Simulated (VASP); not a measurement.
# Ge (Pm-3n) in VASP: notebook

Runs on Ge. Level: PBE. Tasks: single point, relaxation of cell and atoms.

Everything below comes from runs of VASP 6.6.1. Logs are shortened: lines on timing, memory, paths and dates and some standing lists are left out, and cuts for length are marked.

**1. The cell of the first run**

Symmetry: Pm-3n, No. 223, cubic system. Conventional cell: a = 5.421 Å, b = 5.421 Å, c = 5.421 Å, α = 90.00°, β = 90.00°, γ = 90.00°. Ge (site symmetry m-3) has 12 Ge at 3.03 Å within 4.0 Å. Within 3.6 Å of Ge (site symmetry -4m2) lie 14 Ge at 2.71 to 3.32 Å.

**2. Single point, PBE**

The input, INCAR:

```
PREC     = Accurate       # precision mode
ENCUT    = 520            # plane-wave cutoff, eV
EDIFF    = 1E-6           # SCF threshold, eV
ISMEAR   = 0              # smearing method
SIGMA    = 0.1            # smearing width, eV
LREAL    = F              # projectors in reciprocal space
LASPH    = T              # aspherical terms in the spheres
NELM     = 80             # most SCF steps
ALGO     = Fast           # electronic algorithm
ISIF     = 2              # what is computed and relaxed
LWAVE    = F              # write WAVECAR
LCHARG   = T              # write CHGCAR
GGA      = PE             # functional
LELF     = T              # ELF
LVHAR    = T            
NBANDS   = 66             # bands
```

The input, KPOINTS:

```
Automatic mesh
0
Gamma
  4 4 4
```

The input, POSCAR:

```
Ge
1.0
    5.4212405167      0.0000000000      0.0000000000
    0.0000000000      5.4212405167      0.0000000000
    0.0000000000      0.0000000000      5.4212405167
Ge
8
Direct
    0.5000000000      0.5000000000      0.5000000000
    0.0000000000      0.0000000000      0.0000000000
    0.2500000000      0.0000000000      0.5000000000
    0.5000000000      0.2500000000      0.0000000000
    0.5000000000      0.7500000000      0.0000000000
    0.7500000000      0.0000000000      0.5000000000
    0.0000000000      0.5000000000      0.7500000000
    0.0000000000      0.5000000000      0.2500000000
```

Potentials or basis: VASP PAW PBE potentials, release 64 (Ge_d).

Command:

```
$ cat potpaw_PBE.64/Ge_d/POTCAR > POTCAR
$ mpirun -np 1 vasp_std > vasp.out
```

OUTCAR:

```text
PREC = Accurate
   ENCUT = 520
   EDIFF = 1E-6
   ISMEAR = 0
   LREAL = F
   LASPH = T
   NELM = 80
   ISIF = 2
   GGA = PE

 ion  position               nearest neighbor table
   1  0.500  0.500  0.500-
   2  0.000  0.000  0.000-
   3  0.250  0.000  0.500-   6 2.71   6 2.71
   4  0.500  0.250  0.000-   5 2.71   5 2.71
   5  0.500  0.750  0.000-   4 2.71   4 2.71
   6  0.750  0.000  0.500-   3 2.71   3 2.71
   7  0.000  0.500  0.750-   8 2.71   8 2.71
   8  0.000  0.500  0.250-   7 2.71   7 2.71

  LATTYP: Found a simple cubic cell.
 ALAT       =     5.4212405167

  Lattice vectors:

 A1 = (   5.4212405167,   0.0000000000,   0.0000000000)
 A2 = (   0.0000000000,   5.4212405167,   0.0000000000)
 A3 = (   0.0000000000,   0.0000000000,   5.4212405167)

Analysis of symmetry for initial positions (statically):
=====================================================================
 Subroutine PRICEL returns:
 Original cell was already a primitive cell.

 Routine SETGRP: Setting up the symmetry group for a
 simple cubic supercell.

 Subroutine GETGRP returns: Found 48 space group operations
 (whereof 24 operations were pure point group operations)
 out of a pool of 48 trial point group operations.

The static configuration has the point symmetry T_h .
 The point group associated with its full space group is O_h .

Analysis of symmetry for dynamics (positions and initial velocities):
=====================================================================
 Subroutine PRICEL returns:
 Original cell was already a primitive cell.

 Routine SETGRP: Setting up the symmetry group for a
 simple cubic supercell.

 Subroutine GETGRP returns: Found 48 space group operations
 (whereof 24 operations were pure point group operations)
 out of a pool of 48 trial point group operations.

The dynamic configuration has the point symmetry T_h .
 The point group associated with its full space group is O_h .

 Subroutine INISYM returns: Found 48 space group operations
 (whereof 24 operations are pure point group operations),
 and found     1 'primitive' translations

----------------------------------------------------------------------------------------

                                     Primitive cell

  volume of cell :     159.3294

  direct lattice vectors                    reciprocal lattice vectors
     5.421240517  0.000000000  0.000000000     0.184459626  0.000000000  0.000000000
     0.000000000  5.421240517  0.000000000     0.000000000  0.184459626  0.000000000
     0.000000000  0.000000000  5.421240517     0.000000000  0.000000000  0.184459626

  length of vectors
     5.421240517  5.421240517  5.421240517     0.184459626  0.184459626  0.184459626

  position of ions in fractional coordinates (direct lattice)
     0.500000000  0.500000000  0.500000000
     0.000000000  0.000000000  0.000000000
     0.250000000  0.000000000  0.500000000
     0.500000000  0.250000000  0.000000000
     0.500000000  0.750000000  0.000000000
     0.750000000  0.000000000  0.500000000
     0.000000000  0.500000000  0.750000000
     0.000000000  0.500000000  0.250000000

  ion indices of the primitive-cell ions
   primitive index   ion index
                 1           1
                 2           2
                 3           3
                 4           4
                 5           5
                 6           6
                 7           7
                 8           8

----------------------------------------------------------------------------------------

 KPOINTS: Automatic mesh

Automatic generation of k-mesh.
 Grid dimensions read from file:
 generate k-points for:    4    4    4

 Generating k-lattice:

  Cartesian coordinates                     Fractional coordinates (reciprocal lattice)
     0.046114907  0.000000000  0.000000000     0.250000000  0.000000000  0.000000000
     0.000000000  0.046114907  0.000000000     0.000000000  0.250000000  0.000000000
     0.000000000  0.000000000  0.046114907     0.000000000  0.000000000  0.250000000

  Length of vectors
     0.046114907  0.046114907  0.046114907

  Shift w.r.t. Gamma in fractional coordinates (k-lattice)
     0.000000000  0.000000000  0.000000000

 Subroutine IBZKPT returns following result:
 ===========================================

 Found     10 irreducible k-points:

 Following reciprocal coordinates:
            Coordinates               Weight
  0.000000  0.000000  0.000000      1.000000
  0.250000  0.000000  0.000000      6.000000
  0.500000  0.000000  0.000000      3.000000
  0.250000  0.250000  0.000000     12.000000
  0.500000  0.250000  0.000000     12.000000
  0.500000  0.500000  0.000000      3.000000
  0.250000  0.250000  0.250000      8.000000
  0.500000  0.250000  0.250000     12.000000
  0.500000  0.500000  0.250000      6.000000
  0.500000  0.500000  0.500000      1.000000
   k-points           NKPTS =     10   k-points in BZ     NKDIM =     10   number of bands    NBANDS=     66
   number of dos      NEDOS =    301   number of ions     NIONS =      8
   total plane-waves  NPLWV =  64000
   dimension x,y,z NGX =    40 NGY =   40 NGZ =   40
   dimension x,y,z NGXF=    80 NGYF=   80 NGZF=   80
   ions per type =               8
   NGX,Y,Z   is equivalent  to a cutoff of  12.27, 12.27, 12.27 a.u.
   NGXF,Y,Z  is equivalent  to a cutoff of  24.53, 24.53, 24.53 a.u.
 SYSTEM =  unknown system
   PREC   = accura    normal or accurate (medium, high low for compatibility)
   ISTART =      0    job   : 0-new  1-cont  2-samecut
   ICHARG =      2    charge: 1-file 2-atom 10-const
   ISPIN  =      1    spin polarized calculation?
   LNONCOLLINEAR =      F non collinear calculations
   LSORBIT =      F    spin-orbit coupling
   LASPH  =      T    aspherical Exc in radial PAW
   ENCUT  =  520.0 eV  38.22 Ry    6.18 a.u.  10.08 10.08 10.08*2*pi/ulx,y,z
   NELM   =     80;   NELMIN=  2; NELMDL= -5     # of ELM steps
   EDIFF  = 0.1E-05   stopping-criterion for ELM
   LREAL  =      F    real-space projection
   EDIFFG = 0.1E-04   stopping-criterion for IOM
   NSW    =      0    number of steps for IOM
   IBRION =     -1    ionic relax: 0-MD 1-quasi-New 2-CG
   NFREE  =      0    steps in history (QN), initial steepest desc. (CG)
   ISIF   =      2    stress and relaxation
   ISYM   =      2    0-nonsym 1-usesym 2-fastsym
   POTIM  = 0.5000    time-step for ionic-motion
   TEBEG  =    0.0;   TEEND  =   0.0 temperature during run
   PSTRESS=    0.0 pullay stress
   NELECT =     112.0000    total number of electrons
   NUPDOWN=      -1.0000    fix difference up-down
   EMIN   =  10.00;   EMAX   =-10.00  energy-range for DOS
   EFERMI =   0.00;   METHOD = LEGACY
   ISMEAR =     0;   SIGMA  =   0.10  broadening in eV -4-tet -1-fermi 0-gaus
   EFERMI_NEDOS =   21; number of points for ismear=-14 and -15
   IALGO  =     68    algorithm
   IMIX   =      4    mixing-type and parameters
     AMIX     =   0.40;   BMIX     =  1.00
     AMIX_MAG =   1.60;   BMIX_MAG =  1.00
  volume/ion in A,a.u.               =      19.92       134.40
  Fermi-wavevector in a.u.,A,eV,Ry     =   1.455623  2.750728 28.828535  2.118838
  Thomas-Fermi vector in A             =   2.572636
   LORBIT       =      0    0 simple, 1 ext, 2 COOP (PROOUT), +10 PAW based schemes
   GGA     = PE    functional components
   LHFCALC =     F    Hartree Fock is set to
   AEXX    =    0.0000 exact exchange contribution
   IVDW    =     0    specifies the selected vdW correction
   LEPSILON=     F    determine dielectric tensor
   LRPA    =     F    only Hartree local field effects (RPA)
 non-spin polarized calculation
 RMM-DIIS sequential band-by-band and
 Gauss-broadening in eV      SIGMA  =   0.10
  energy-cutoff  :      520.00
  volume of cell :      159.33
 maximum number of plane-waves:      4337
   NGX = 21   NGY = 21   NGZ = 21

 number of electron     111.9999751 magnetization

 Free energy of the ion-electron system (eV)
  ---------------------------------------------------
  ext. energy  EPLUGINS =         0.00000000
  ---------------------------------------------------
  free energy    TOTEN  =       -32.81755069 eV

  energy without entropy =      -32.78761335  energy(sigma->0) =      -32.80258202

 E-fermi :   6.2538     XC(G=0): -11.0213

 val. band max:        6.2418846548   @ k =   0.2500   0.0000   0.0000
 cond. band min:       6.2971355730   @ k =   0.2500   0.0000   0.0000
 fundamental gap:      0.0552509182
 Fermi energy:         6.2538327789

 k-point     1 :       0.0000    0.0000    0.0000
  band No.  band energies     occupation
      1     -18.5856      2.00000
      2     -18.5813      2.00000
      3     -18.5813      2.00000
      4     -18.5238      2.00000
      5     -18.5238      2.00000
      6     -18.5238      2.00000
[... 58 lines left out ...]
     65       9.5170      0.00000
     66       9.5170      0.00000

 k-point     2 :       0.2500    0.0000    0.0000
  band No.  band energies     occupation
      1     -18.5837      2.00000
      2     -18.5815      2.00000
      3     -18.5525      2.00000
      4     -18.5277      2.00000
      5     -18.5186      2.00000
      6     -18.5186      2.00000
[... 58 lines left out ...]
     65      10.5584      0.00000
     66      11.5229      0.00000

 k-point     3 :       0.5000    0.0000    0.0000
  band No.  band energies     occupation
      1     -18.5823      2.00000
      2     -18.5823      2.00000
      3     -18.5248      2.00000
      4     -18.5248      2.00000
      5     -18.5142      2.00000
      6     -18.5142      2.00000
[... 472 lines left out ...]
     65       9.3372      0.00000
     66       9.8188      0.00000

 k-point    10 :       0.5000    0.5000    0.5000
  band No.  band energies     occupation
      1     -18.5060      2.00000
      2     -18.5060      2.00000
      3     -18.5060      2.00000
      4     -18.5060      2.00000
      5     -18.5060      2.00000
      6     -18.5060      2.00000
[... 58 lines left out ...]
     65       8.8077      0.00000
     66       8.8293      0.00000

------------------------ aborting loop because EDIFF is reached ----------------------------------------

  FORCE on cell =-STRESS in cart. coord.  units (eV):
  Direction    XX          YY          ZZ          XY          YZ          ZX
  --------------------------------------------------------------------------------------
  -------------------------------------------------------------------------------------
  Total        0.1075583      0.1075583      0.1075583     -0.0000000      0.0000000     -0.0000000
  in kB        1.0815793      1.0815793      1.0815793     -0.0000000      0.0000000     -0.0000000
  external PRESSURE =       1.0815793 kB  Pullay stress =       0.0000000 kB

 VOLUME and BASIS-vectors are now :
 -----------------------------------------------------------------------------
  energy-cutoff  :      520.00
  volume of cell :      159.33
      direct lattice vectors                 reciprocal lattice vectors
     5.421240517  0.000000000  0.000000000     0.184459626  0.000000000  0.000000000
     0.000000000  5.421240517  0.000000000     0.000000000  0.184459626  0.000000000
     0.000000000  0.000000000  5.421240517     0.000000000  0.000000000  0.184459626

 POSITION                                       TOTAL-FORCE (eV/Angst)
 -----------------------------------------------------------------------------------
      2.71062      2.71062      2.71062        -0.000000      0.000000     -0.000000
      0.00000      0.00000      0.00000        -0.000000      0.000000     -0.000000
      1.35531      0.00000      2.71062        -0.000000      0.000000      0.000000
      2.71062      1.35531      0.00000        -0.000000      0.000000      0.000000
      2.71062      4.06593      0.00000         0.000000     -0.000000     -0.000000
      4.06593      0.00000      2.71062         0.000000     -0.000000     -0.000000
      0.00000      2.71062      4.06593         0.000000      0.000000     -0.000000
      0.00000      2.71062      1.35531        -0.000000      0.000000      0.000000
 -----------------------------------------------------------------------------------
    total drift:                               -0.000000     -0.000000     -0.000000

  FREE ENERGIE OF THE ION-ELECTRON SYSTEM (eV)
  ---------------------------------------------------
  free  energy   TOTEN  =       -32.8175506869 eV

  energy  without entropy=      -32.7876133513  energy(sigma->0) =      -32.80258202
```

It took 2.9 min on 1 thread of Oxide Virtual Turin-like, shared host; peak memory 0.23 GiB.

What came out:

```
Free energy            : -32.8176 eV
Pressure               : 0.1 GPa
Band gap on the k mesh : zero (bands 56 and 57 overlap by 1.55 eV)
```

Levels at points of the mesh, in eV from the Fermi level:
```
           k point  band 54  band 55  band 56  band 57  band 58  band 59
(0.00, 0.00, 0.00)    -1.75    -1.75    -1.75    -0.42    -0.42    -0.42
(0.50, 0.00, 0.00)    -1.86    -0.73    -0.73     0.12     0.12     0.73
(0.50, 0.50, 0.00)    -0.41     0.28     0.28     0.40     0.40     1.12
(0.50, 0.50, 0.50)     0.10     0.65     0.65     1.90     1.90     1.90
```

**3. Single point, PBE**

This run uses another cell than the first one, of 23.15 Å³/atom.

The input, INCAR:

```
ALGO = Fast
EDIFF = 1E-6
ENCUT = 520
GGA = PE
ISIF = 2
ISMEAR = 0
LASPH = True
LCHARG = False
LREAL = False
LWAVE = False
NBANDS = 66
NELM = 100
PREC = Accurate
SIGMA = 0.1
```

The input, KPOINTS:

```
k-points
0
Gamma
  4 4 4
```

Changes to POSCAR since step 2:

```diff
@@ -2,5 +2,5 @@
 1.0
-    5.4212405167      0.0000000000      0.0000000000
-    0.0000000000      5.4212405167      0.0000000000
-    0.0000000000      0.0000000000      5.4212405167
+    5.7002725889      0.0000000000      0.0000000000
+    0.0000000000      5.7002725889      0.0000000000
+    0.0000000000      0.0000000000      5.7002725889
 Ge
```

Potentials or basis: VASP PAW PBE potentials, release 64 (Ge_d).

Command:

```
$ cat potpaw_PBE.64/Ge_d/POTCAR > POTCAR
$ mpirun -np 1 vasp_std > vasp.out
```

OUTCAR:

```text
EDIFF = 1E-6
   ENCUT = 520
   GGA = PE
   ISIF = 2
   ISMEAR = 0
   LASPH = True
   LREAL = False
   NELM = 100
   PREC = Accurate

 ion  position               nearest neighbor table
   1  0.500  0.500  0.500-
   2  0.000  0.000  0.000-
   3  0.250  0.000  0.500-   6 2.85   6 2.85
   4  0.500  0.250  0.000-   5 2.85   5 2.85
   5  0.500  0.750  0.000-   4 2.85   4 2.85
   6  0.750  0.000  0.500-   3 2.85   3 2.85
[... 888 lines left out ...]
  -------------------------------------------------------------------------------------
  Total       -7.2431933     -7.2431933     -7.2431933      0.0000000      0.0000000      0.0000000
  in kB      -62.6547185    -62.6547185    -62.6547185      0.0000000      0.0000000      0.0000000
  external PRESSURE =     -62.6547185 kB  Pullay stress =       0.0000000 kB

 VOLUME and BASIS-vectors are now :
 -----------------------------------------------------------------------------
  energy-cutoff  :      520.00
  volume of cell :      185.22
      direct lattice vectors                 reciprocal lattice vectors
     5.700272589  0.000000000  0.000000000     0.175430207  0.000000000  0.000000000
     0.000000000  5.700272589  0.000000000     0.000000000  0.175430207  0.000000000
     0.000000000  0.000000000  5.700272589     0.000000000  0.000000000  0.175430207

 POSITION                                       TOTAL-FORCE (eV/Angst)
 -----------------------------------------------------------------------------------
      2.85014      2.85014      2.85014        -0.000000     -0.000000      0.000000
      0.00000      0.00000      0.00000        -0.000000     -0.000000      0.000000
      1.42507      0.00000      2.85014        -0.000000      0.000000     -0.000000
      2.85014      1.42507      0.00000        -0.000000      0.000000     -0.000000
      2.85014      4.27520      0.00000         0.000000     -0.000000     -0.000000
      4.27520      0.00000      2.85014         0.000000     -0.000000     -0.000000
      0.00000      2.85014      4.27520        -0.000000     -0.000000     -0.000000
      0.00000      2.85014      1.42507        -0.000000      0.000000      0.000000
 -----------------------------------------------------------------------------------
    total drift:                                0.000000     -0.000000     -0.000000

  FREE ENERGIE OF THE ION-ELECTRON SYSTEM (eV)
  ---------------------------------------------------
  free  energy   TOTEN  =       -32.2869631985 eV

  energy  without entropy=      -32.2628317319  energy(sigma->0) =      -32.27489747
```

It took 3.2 min on 1 thread of Oxide Virtual Turin-like, shared host; peak memory 0.26 GiB.

What came out:

```yaml
Free_energy: -32.2870 eV
Pressure: -6.3 GPa
Band_gap_on_the_k_mesh: zero (bands 56 and 57 overlap by 0.98 eV)
```

Caveat: the cell stands under tension.

**4. Relaxation of cell and atoms, PBE**

This run uses another cell than the first one, of 23.15 Å³/atom.

The input, INCAR:

```
SYSTEM = Ge
ALGO = Fast
EDIFF = 1E-6
EDIFFG = -0.04
ENCUT = 600
GGA = PE
IBRION = 2
ISIF = 3
ISMEAR = 0
LASPH = .TRUE.
LCHARG = .FALSE.
LREAL = .FALSE.
LWAVE = .FALSE.
NELM = 60
NSW = 90
PREC = Accurate
SIGMA = 0.1
```

The input, KPOINTS:

```
k-points
0
G
  4 4 4
  0 0 0
```

POSCAR is that of step 3.

Command:

```
$ cat potpaw_PBE.64/Ge_d/POTCAR > POTCAR
$ mpirun -np 1 vasp_std > vasp.out
```

It took 8.7 min on 1 thread of Oxide Virtual Turin-like, shared host; peak memory 0.34 GiB.

The run converged. Its results:

* Free energy: -32.8238 eV
* Relaxed volume: 20.13 Å³/atom
* Relaxed cell: a = 5.440 Å, b = 5.440 Å, c = 5.440 Å, α = 90.00°, β = 90.00°, γ = 90.00°
* Space group after relaxing (to 0.1 Å): Pm-3n (No. 223)
* Energy gained by relaxing: 67.0 meV/atom
* Ionic steps: 2
* Pressure after relaxing: -0.3 GPa
* Band gap on the k mesh: zero (bands 56 and 57 overlap by 1.62 eV)

The path:
```csv
step,energy change (eV),largest force (eV/Å),pressure (GPa),volume (Å³)
1,0.0000,0.0000,-6.54,185.22
2,-0.5364,0.0000,-0.30,161.03
```

Final structure:
```
CELL_PARAMETERS angstrom
5.44047 0.00000 0.00000
0.00000 5.44047 0.00000
0.00000 0.00000 5.44047
ATOMIC_POSITIONS crystal
Ge 0.50000 0.50000 0.50000
Ge 0.00000 0.00000 0.00000
Ge 0.25000 0.00000 0.50000
Ge 0.50000 0.25000 0.00000
Ge 0.50000 0.75000 0.00000
Ge 0.75000 0.00000 0.50000
Ge 0.00000 0.50000 0.75000
Ge 0.00000 0.50000 0.25000
```

Levels at points of the mesh, in eV from the Fermi level:
| k point | band 54 | band 55 | band 56 | band 57 | band 58 | band 59 |
| --- | --- | --- | --- | --- | --- | --- |
| (0.00, 0.00, 0.00) | -1.72 | -1.72 | -1.72 | -0.40 | -0.40 | -0.40 |
| (0.50, 0.00, 0.00) | -1.86 | -0.72 | -0.72 | 0.13 | 0.13 | 0.74 |
| (0.50, 0.50, 0.00) | -0.41 | 0.27 | 0.27 | 0.40 | 0.40 | 1.12 |
| (0.50, 0.50, 0.50) | 0.07 | 0.61 | 0.61 | 1.92 | 1.92 | 1.92 |

**5. Overview**

| task | cell | cutoff (eV) | gap on the mesh (eV) | pressure (GPa) |
| --- | --- | --- | --- | --- |
| single point | a = 5.421 Å, 8 atoms | 520 | none | 0.1 |
| single point | a = 5.700 Å, 8 atoms | 520 | none | -6.3 |
| relaxation of cell and atoms | relaxed from a = 5.700 Å, 8 atoms | 600 | none | -0.3 |

Alike in all rows: level PBE; potentials or basis VASP PAW PBE potentials, release 64 (Ge_d); no spin polarisation; k mesh 4 × 4 × 4; smearing gaussian 0.1 eV.

Caveats: the cell stands under tension (at least some runs).

Absolute energies hang on the potentials; compare differences alone.

The gap in the log of VASP goes by the Fermi energy; the results here count the filled bands.